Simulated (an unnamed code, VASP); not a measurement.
## One calculation of TaIn2Se2, two programs

The input INCAR:

```
PREC = Accurate ; ENCUT = 400
EDIFF = 1E-6 ; ISMEAR = -1
SIGMA = 0.05 ; LREAL = F
LASPH = T ; NELM = 120
ALGO = Normal ; ISIF = 2
LWAVE = F ; LCHARG = F
LDIPOL = T ; IDIPOL = 3
DIPOL = 0.5 0.5 0.500 ; GGA = PE
NBANDS = 32 ; GGA_COMPAT = F
NELMDL = -8
```

KPOINTS

```
Automatic mesh
0
Gamma
  9 9 1
```

The input POSCAR:

```
TaIn2Se2
1.0
    3.4409792069      0.0000000000      0.0000000000
   -1.7204896035      2.9799754070      0.0000000000
    0.0000000000      0.0000000000     24.3478959800
In Se Ta
2 2 1
Direct
    0.3333333300      0.6666666600      0.3080348300
    0.3333333300      0.6666666600      0.6919651700
    0.3333333300      0.6666666600      0.4320148478
    0.3333333300      0.6666666600      0.5679851522
    0.6666666700      0.3333333400      0.5000000000
```

The input input.yaml:

```yaml
crystal:
  lattice:
    - [3.4409792069, 0.0, 0.0]
    - [-1.7204896035, 2.979975407, 0.0]
    - [0.0, 0.0, 24.34789598]
  atoms:
    - { symbol: In, position: [0.33333333, 0.66666666, 0.30803483] }
    - { symbol: Se, position: [0.33333333, 0.66666666, 0.4320148478] }
    - { symbol: Ta, position: [0.66666667, 0.33333334, 0.5] }
    - { symbol: Se, position: [0.33333333, 0.66666666, 0.5679851522] }
    - { symbol: In, position: [0.33333333, 0.66666666, 0.69196517] }
hamiltonian:
  xc: pbe
  pseudopotentials: { kind: paw, level: accurate }
kpoints:
  mp_grid: { grid: [9, 9, 1] }
  band_path:
    path:
      - [0.0, 0.0, 0.0]
      - [0.5, 0.0, 0.0]
      - [0.3333333333, 0.3333333333, 0.0]
      - [0.0, 0.0, 0.0]
    npoints: 14
scf:
  occupations: { method: fermi_dirac, width: 0.05 }
  n_extra_bands: 12
output:
  forces: true
  eigenvalues: true
  fatbands: false
efield:
  axis: 3
  dipole_correction: true
  ramp_width: 0.04
```

Alike in both runs: functional PBE; k mesh 9 × 9 × 1; occupations fermi-dirac, width 0.05 eV; no spin polarisation.

```csv
,VASP,unnamed code
version,VASP 6.6.1,unnamed code
potentials or method,"VASP PAW PBE potentials, release 64 (In_d, Se, Ta_pv)",unnamed-code PAW earlier set
plane-wave cutoff (eV),400,640
valence electrons in the cell,49,101
task,single point,band structure
```

```csv
,VASP,unnamed code,unnamed code less VASP
gap on the k mesh at the Fermi level (eV),none,none,-
rms of the force components (eV/Å),0.198,0.191,-0.0064
```

A gap of «none» marks a metal or a gap that the smearing closes. VASP's potentials hold 49 valence electrons a cell and the unnamed code's 101, so a difference there can come from the potentials and not from the codes.

Neither program's run includes spin-orbit coupling.

Run times:

|  | VASP | unnamed code |
| --- | --- | --- |
| wall time | not given | 32 s |
| run on | 1 core | 4 threads |
| processor | Intel Xeon (Emerald Rapids) | Arm Neoverse V1 |
| launch command | `mpirun -np 1 vasp_std > vasp.out` | `dft run input.yaml --threads 4 --pin off --max-ram 11264MiB --backend cpu --events-out ev --progress --plain --runs-dir out` |

Each run was timed once on a host shared with other jobs, which can slow it. A run may also have computed things that aren't shown. The unnamed code was a development build. These times show the scale of the cost.
